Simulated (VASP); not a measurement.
# ErCl (F-43m) in VASP: a series of runs, part 2 of 2

VASP 6.6.1. Earlier steps stand in the parts before.

## (4) Single point, PBE

This run uses another cell than the first one, of 28.98 Å³/atom.

File INCAR:

```
SYSTEM = ErCl
  PREC = Accurate
  ENCUT = 600
  EDIFF = 1E-6
  ISMEAR = 0
  SIGMA = 0.1
  LREAL = .False.
  LASPH = .True.
  NELM = 200
  ALGO = Normal
  ISIF = 2
  LWAVE = .False.
  LCHARG = .False.
  GGA = PE
  NBANDS = 22
  GGA_COMPAT = .False.
  LMAXMIX = 6
```

File KPOINTS:

```
regular mesh
0
Gamma
  16 16 16
  0 0 0
```

File POSCAR:

```
ErCl
1.0
    0.0000000000      3.0717804228      3.0717804228
    3.0717804228      0.0000000000      3.0717804228
    3.0717804228      3.0717804228      0.0000000000
Er Cl
1 1
Direct
    0.2500000000      0.2500000000      0.2500000000
    0.0000000000      0.0000000000      0.0000000000
```

Potentials or basis: VASP PAW PBE potentials, release 64 (Er, Cl).

The run is started by

```console
$ cat potpaw_PBE.64/Er/POTCAR potpaw_PBE.64/Cl/POTCAR > POTCAR
$ mpirun -np 1 vasp_std > vasp.out
```

OUTCAR:

```text
SYSTEM = ErCl
   PREC = Accurate
   ENCUT = 600
   EDIFF = 1E-6
   ISMEAR = 0
   LREAL = .False.
   LASPH = .True.
   NELM = 200
   ISIF = 2
   GGA = PE

 ion  position               nearest neighbor table
   1  0.250  0.250  0.250-   2 2.66   2 2.66   2 2.66   2 2.66
   2  0.000  0.000  0.000-   1 2.66   1 2.66   1 2.66   1 2.66

  LATTYP: Found a face centered cubic cell.
 ALAT       =     6.1435608456

  Lattice vectors:

 A1 = (   0.0000000000,   3.0717804228,   3.0717804228)
 A2 = (   3.0717804228,   0.0000000000,   3.0717804228)
 A3 = (   3.0717804228,   3.0717804228,   0.0000000000)

Analysis of symmetry for initial positions (statically):
=====================================================================
 Subroutine PRICEL returns:
 Original cell was already a primitive cell.

 Routine SETGRP: Setting up the symmetry group for a
 face centered cubic supercell.

 Subroutine GETGRP returns: Found 24 space group operations
 (whereof 24 operations were pure point group operations)
 out of a pool of 48 trial point group operations.

The static configuration has the point symmetry T_d .

Analysis of symmetry for dynamics (positions and initial velocities):
=====================================================================
 Subroutine PRICEL returns:
 Original cell was already a primitive cell.

 Routine SETGRP: Setting up the symmetry group for a
 face centered cubic supercell.

 Subroutine GETGRP returns: Found 24 space group operations
 (whereof 24 operations were pure point group operations)
 out of a pool of 48 trial point group operations.

The dynamic configuration has the point symmetry T_d .

 Subroutine INISYM returns: Found 24 space group operations
 (whereof 24 operations are pure point group operations),
 and found     1 'primitive' translations

----------------------------------------------------------------------------------------

                                     Primitive cell
[... 107 lines left out ...]
   EFERMI_NEDOS =   21; number of points for ismear=-14 and -15
   IALGO  =     38    algorithm
   IMIX   =      4    mixing-type and parameters
     AMIX     =   0.40;   BMIX     =  1.00
     AMIX_MAG =   1.60;   BMIX_MAG =  1.00
  volume/ion in A,a.u.               =      28.98       195.60
  Fermi-wavevector in a.u.,A,eV,Ry     =   1.299593  2.455874 22.979447  1.688942
  Thomas-Fermi vector in A             =   2.430847
   LORBIT       =      0    0 simple, 1 ext, 2 COOP (PROOUT), +10 PAW based schemes
   GGA     = PE    functional components
   LHFCALC =     F    Hartree Fock is set to
   AEXX    =    0.0000 exact exchange contribution
   IVDW    =     0    specifies the selected vdW correction
   LEPSILON=     F    determine dielectric tensor
   LRPA    =     F    only Hartree local field effects (RPA)
 non-spin polarized calculation
 Gauss-broadening in eV      SIGMA  =   0.10
  energy-cutoff  :      600.00
  volume of cell :       57.97
 maximum number of plane-waves:      1964
   NGX = 17   NGY = 17   NGZ = 17

 number of electron      29.0000001 magnetization

 Free energy of the ion-electron system (eV)
  ---------------------------------------------------
  ext. energy  EPLUGINS =         0.00000000
  ---------------------------------------------------
  free energy    TOTEN  =        -8.39566449 eV

  energy without entropy =       -8.26436710  energy(sigma->0) =       -8.33001580

 E-fermi :   3.7413     XC(G=0):  -9.0428

 val. band max:        3.7412039910   @ k =  -0.3125   0.4375   0.1875
 cond. band min:       3.7484175985   @ k =   0.4375   0.3750   0.0000
 fundamental gap:      0.0072136075
 Fermi energy:         3.7412863779

 k-point     1 :       0.0000    0.0000    0.0000
  band No.  band energies     occupation
      1     -44.7891      2.00000
      2     -19.3098      2.00000
      3     -19.3098      2.00000
      4     -19.3098      2.00000
      5     -14.8320      2.00000
      6      -3.1441      2.00000
[... 589 lines left out ...]
     21       8.5921      0.00000
     22      10.1369      0.00000

 [... further k-points ...]

------------------------ aborting loop because EDIFF is reached ----------------------------------------

  FORCE on cell =-STRESS in cart. coord.  units (eV):
  Direction    XX          YY          ZZ          XY          YZ          ZX
  --------------------------------------------------------------------------------------
  -------------------------------------------------------------------------------------
  Total        0.8234782      0.8234782      0.8234782      0.0000000      0.0000000     -0.0000000
  in kB       22.7594714     22.7594714     22.7594714      0.0000000      0.0000000     -0.0000000
  external PRESSURE =      22.7594714 kB  Pullay stress =       0.0000000 kB

 VOLUME and BASIS-vectors are now :
 -----------------------------------------------------------------------------
  energy-cutoff  :      600.00
  volume of cell :       57.97
      direct lattice vectors                 reciprocal lattice vectors
     0.000000000  3.071780423  3.071780423    -0.162772051  0.162772051  0.162772051
     3.071780423  0.000000000  3.071780423     0.162772051 -0.162772051  0.162772051
     3.071780423  3.071780423  0.000000000     0.162772051  0.162772051 -0.162772051

 POSITION                                       TOTAL-FORCE (eV/Angst)
 -----------------------------------------------------------------------------------
      1.53589      1.53589      1.53589         0.000000      0.000000      0.000000
      0.00000      0.00000      0.00000        -0.000000     -0.000000     -0.000000
 -----------------------------------------------------------------------------------
    total drift:                                0.000000      0.000000      0.000000

  FREE ENERGIE OF THE ION-ELECTRON SYSTEM (eV)
  ---------------------------------------------------
  free  energy   TOTEN  =        -8.3956644897 eV

  energy  without entropy=       -8.2643671026  energy(sigma->0) =       -8.33001580
```

OSZICAR:

```text
N       E                     dE             d eps       ncg     rms          rms(c)
DAV:   1     0.228358049413E+03    0.22836E+03   -0.11231E+04  9486   0.763E+03
DAV:   2     0.364413106286E+02   -0.19192E+03   -0.17589E+03  9400   0.807E+02
DAV:   3    -0.407946469742E+01   -0.40521E+02   -0.39387E+02  9488   0.184E+02
DAV:   4    -0.918020340761E+01   -0.51007E+01   -0.50189E+01 12158   0.549E+01
[... 19 lines left out ...]
DAV:  24    -0.839569002863E+01    0.66967E-04   -0.58595E-05  9524   0.147E-01    0.306E-01
DAV:  25    -0.839567073223E+01    0.19296E-04   -0.32216E-05 12336   0.638E-02    0.156E-01
DAV:  26    -0.839566814781E+01    0.25844E-05   -0.45214E-06  8066   0.234E-02    0.101E-01
DAV:  27    -0.839566460010E+01    0.35477E-05   -0.10005E-05  8812   0.326E-02    0.613E-02
DAV:  28    -0.839566448972E+01    0.11039E-06   -0.67023E-07  5012   0.138E-02
   1 F= -.83956645E+01 E0= -.83300158E+01  d E =-.131297E+00
```

stdout:

```text
POSCAR found type information on POSCAR ErCl
 POSCAR found :  2 types and       2 ions
 scaLAPACK will be used
 LDA part: xc-table for (Slater+PW92), standard interpolation
 POSCAR, INCAR and KPOINTS ok, starting setup
 FFT: planning ... GRIDC
 FFT: planning ... GRID_SOFT
 FFT: planning ... GRID
 WAVECAR not read
 entering main loop
```

Run time: 11 min. Hardware: 1 thread of Intel Xeon 8259CL, shared host; peak memory 0.4 GiB.

Results:

| Quantity | Value |
| --- | --- |
| Free energy | -8.3957 eV |
| Pressure | 2.3 GPa |
| Band gap on the k mesh | zero (an odd number of electrons rules out a gap without spin polarisation) |

Levels at points of the mesh, in eV from the Fermi level:
```
           k point  band 11  band 12  band 13  band 14  band 15  band 16  band 17  band 18  band 19  band 20
(0.00, 0.00, 0.00)    -0.10    -0.10    -0.07    -0.07    -0.07     0.05     2.31     2.31     4.52     4.52
(0.50, 0.00, 0.00)    -0.17    -0.17    -0.09    -0.05    -0.05     1.19     1.86     2.34     2.34     3.88
(0.50, 0.50, 0.00)    -0.19    -0.13    -0.13    -0.06    -0.06    -0.03     1.20     3.78     3.78     4.15
```

Caveat: spin-orbit coupling is left out, which moves the levels of the heavy elements; an odd number of electrons without spin polarisation forces a metal; a magnetic or distorted state may lie lower; the run has no spin polarisation; semilocal functionals describe open f shells poorly, which spoils levels, moments and volumes. Spin polarisation is off, so any magnetic state and its effect on volume and gap are missing.

## (5) Relaxation of cell and atoms, PBE

This run uses another cell than the first one, of 29.11 Å³/atom.

File INCAR:

```
SYSTEM = ErCl
PREC     = Accurate       ! precision mode
ENCUT    = 600            ! plane-wave cutoff, eV
EDIFF    = 1E-7           ! SCF threshold, eV
ISMEAR   = 0              ! smearing method
SIGMA    = 0.1            ! smearing width, eV
LREAL    = .FALSE.        ! projectors in reciprocal space
LASPH    = .TRUE.         ! aspherical terms in the spheres
NELM     = 200            ! most SCF steps
ALGO     = Normal         ! electronic algorithm
ISIF     = 3              ! what is computed and relaxed
LWAVE    = .FALSE.        ! write WAVECAR
LCHARG   = .FALSE.        ! write CHGCAR
GGA      = PE             ! functional
IBRION   = 2              ! ionic algorithm
NSW      = 100            ! ionic steps
EDIFFG   = -0.01          ! ionic threshold
GGA_COMPAT= .FALSE.      
NELMIN   = 4            
LMAXMIX  = 6              ! l up to which the mixer works
```

File KPOINTS:

```
regular mesh
0
G
  16 16 16
  0 0 0
```

File POSCAR:

```
ErCl
1.0
    0.0000000000      3.0760826773      3.0760826773
    3.0760826773      0.0000000000      3.0760826773
    3.0760826773      3.0760826773      0.0000000000
Er Cl
1 1
Direct
    0.2500000000      0.2500000000      0.2500000000
    0.0000000000      0.0000000000      0.0000000000
```

The run is started by

```console
$ cat potpaw_PBE.64/Er/POTCAR potpaw_PBE.64/Cl/POTCAR > POTCAR
$ mpirun -np 1 vasp_std > vasp.out
```

Run time: 46 min. Hardware: 1 thread of Intel Xeon 8259CL, shared host; peak memory 0.4 GiB.

Results (log left out):

| Quantity | Value |
| --- | --- |
| Free energy | -8.4246 eV |
| Relaxed volume | 31.27 Å³/atom |
| Relaxed cell | a = 4.455 Å, b = 4.455 Å, c = 4.455 Å, α = 60.00°, β = 60.00°, γ = 60.00° |
| Space group after relaxing (to 0.1 Å) | F-43m (No. 216) |
| Energy gained by relaxing | 12.8 meV/atom |
| Ionic steps | 4 |
| Pressure after relaxing | 0.0 GPa |
| Band gap on the k mesh | zero (an odd number of electrons rules out a gap without spin polarisation) |

Step by step:
```tsv
step	energy change (eV)	largest force (eV/Å)	pressure (GPa)	volume (Å³)
1	0.0000	0.0000	2.16	58.21
2	-0.0247	0.0000	0.51	61.58
3	-0.0255	0.0000	-0.09	62.72
4	-0.0256	0.0000	0.03	62.54
```

Final structure:
```cif
data_structure
_symmetry_space_group_name_H-M 'P 1'
_symmetry_Int_Tables_number 1
_cell_length_a 4.4553
_cell_length_b 4.4553
_cell_length_c 4.4553
_cell_angle_alpha 60.000
_cell_angle_beta 60.000
_cell_angle_gamma 60.000
_cell_volume 62.54
loop_
_atom_site_label
_atom_site_type_symbol
_atom_site_fract_x
_atom_site_fract_y
_atom_site_fract_z
_atom_site_occupancy
Er1 Er 0.25000 0.25000 0.25000 1
Cl1 Cl 0.00000 0.00000 0.00000 1
```

Levels at points of the mesh, in eV from the Fermi level:
```csv
k point,band 11,band 12,band 13,band 14,band 15,band 16,band 17,band 18
"(0.00, 0.00, 0.00)",-0.10,-0.10,-0.07,-0.07,-0.07,0.00,2.28,2.28
"(0.50, 0.00, 0.00)",-0.16,-0.16,-0.10,-0.05,-0.05,1.08,1.61,2.26
"(0.50, 0.50, 0.00)",-0.18,-0.12,-0.12,-0.06,-0.06,-0.03,1.15,3.62
```

Caveat: spin-orbit coupling is left out, which moves the levels of the heavy elements; an odd number of electrons without spin polarisation forces a metal; a magnetic or distorted state may lie lower; the run has no spin polarisation; semilocal functionals describe open f shells poorly, which spoils levels, moments and volumes. With open d or f shells a metallic result of PBE can be an artefact of self-interaction; +U or a hybrid may open a gap.

## (6) Summary

| task | cell | k mesh | gap on the mesh (eV) | pressure (GPa) | relaxed volume (Å³/atom) |
| --- | --- | --- | --- | --- | --- |
| relaxation of cell and atoms | relaxed from a = 4.530 Å, angles 60.0°, 2 atoms | 6 × 6 × 6 | none | 0.0 | 31.09 |
| single point | a = 4.344 Å, angles 60.0°, 2 atoms | 16 × 16 × 16 | none | 2.3 | - |
| relaxation of cell and atoms | relaxed from a = 4.350 Å, angles 60.0°, 2 atoms | 16 × 16 × 16 | none | 0.0 | 31.27 |

Alike in all rows: level PBE; potentials or basis VASP PAW PBE potentials, release 64 (Er, Cl); no spin polarisation; cutoff (eV) 600; smearing gaussian 0.1 eV.

Caveats: spin-orbit coupling is left out, which moves the levels of the heavy elements; an odd number of electrons without spin polarisation forces a metal; a magnetic or distorted state may lie lower; the run has no spin polarisation; semilocal functionals describe open f shells poorly, which spoils levels, moments and volumes.

Absolute energies hang on the potentials; compare differences alone.
